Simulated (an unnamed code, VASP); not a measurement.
## One calculation of MgO, two programs

INCAR

```
PREC = Accurate
ENCUT = 520
EDIFF = 1E-6
ISMEAR = 0
SIGMA = 0.05
LREAL = F
LASPH = T
NELM = 60
ALGO = Normal
ISIF = 2
LWAVE = F
LCHARG = F
GGA = PS
NBANDS = 26
```

File KPOINTS:

```
Automatic mesh
0
Gamma
  6 6 6
```

File POSCAR:

```
MgO
1.0
    4.2142114404      0.0000000000      0.0000000000
    0.0000000000     -4.2142114404      0.0000000000
    0.0000000000      0.0000000000     -4.2142114404
Mg O
4 4
Direct
   -0.0377529766     -0.0377529766      0.0000000000
    0.5000000000      0.5000000000      0.0000000000
    0.5000000000      0.0000000000      0.5000000000
    0.0000000000      0.5000000000      0.5000000000
    0.5000000000      0.0000000000      0.0000000000
    0.0000000000      0.5000000000      0.0000000000
    0.0000000000      0.0000000000      0.5000000000
    0.5000000000      0.5000000000      0.5000000000
```

Input for the unnamed code:

```yaml
crystal:
  lattice:
    - [4.2142114404, 0.0, 0.0]
    - [0.0, -4.2142114404, 0.0]
    - [0.0, 0.0, -4.2142114404]
  atoms:
    - { symbol: Mg, position: [-0.0377529766, -0.0377529766, 0.0] }
    - { symbol: Mg, position: [0.5, 0.5, 0.0] }
    - { symbol: Mg, position: [0.5, 0.0, 0.5] }
    - { symbol: Mg, position: [0.0, 0.5, 0.5] }
    - { symbol: O, position: [0.5, 0.0, 0.0] }
    - { symbol: O, position: [0.0, 0.5, 0.0] }
    - { symbol: O, position: [0.0, 0.0, 0.5] }
    - { symbol: O, position: [0.5, 0.5, 0.5] }
basis:
  ecutwfc: 420
kpoints:
  mp_grid: { grid: [6, 6, 6] }
hamiltonian:
  xc: pbesol
scf:
  occupations: { method: gaussian, width: 0.05 }
output:
  forces: true
  stress: true
  eigenvalues: true
  write_density: true
  write_potential: true
  elf: true
  volumetric_format: npy
```

Alike in both runs: task single point; functional PBEsol; k mesh 6 × 6 × 6; occupations gaussian, width 0.05 eV; no spin polarisation.

|  | VASP | unnamed code |
| --- | --- | --- |
| version | VASP 6.6.1 | unnamed code |
| potentials or method | VASP PAW PBE potentials, release 64 (Mg, O) | scalar-relativistic, plane waves, PAW |
| plane-wave cutoff (eV) | 520 | 420 |
| valence electrons in the cell | 32 | 64 |

The unnamed code gave:

* gap on the k mesh at the Fermi level (eV): 4.61
* least direct gap on the mesh (eV): 4.61
* pressure (GPa): 1.5
* traceless stress, the component that is largest in VASP (GPa): -1.38
* rms of the force components (eV/Å): 0.531

Q: Which values does VASP return?

A: gap on the k mesh at the Fermi level (eV): 4.61; least direct gap on the mesh (eV): 4.61; pressure (GPa): 1.0; traceless stress, the component that is largest in VASP (GPa): -1.41; rms of the force components (eV/Å): 0.538.

VASP's potentials were made for PBE, not for PBEsol. Atom by atom the forces differ by 0.007 eV/Å (rms over components). VASP's potentials hold 32 valence electrons a cell and the unnamed code's 64, so a difference there can come from the potentials and not from the codes.

Cost of the runs:

|  | unnamed code | VASP |
| --- | --- | --- |
| wall time | 20 s | not given |
| run on | 1 thread | 1 core |
| processor | Arm Neoverse V1 | Intel Xeon Platinum 8375C (Ice Lake) |
| launch command | `dft run input.yaml --threads 1 --pin off --max-ram 2560MiB --backend cpu --events-out ev --progress --plain --runs-dir out` | `mpirun -np 1 vasp_std > vasp.out` |

Each run was timed once on a shared host, so it is rough. A run may also have computed things that aren't shown. The unnamed code was a development build.
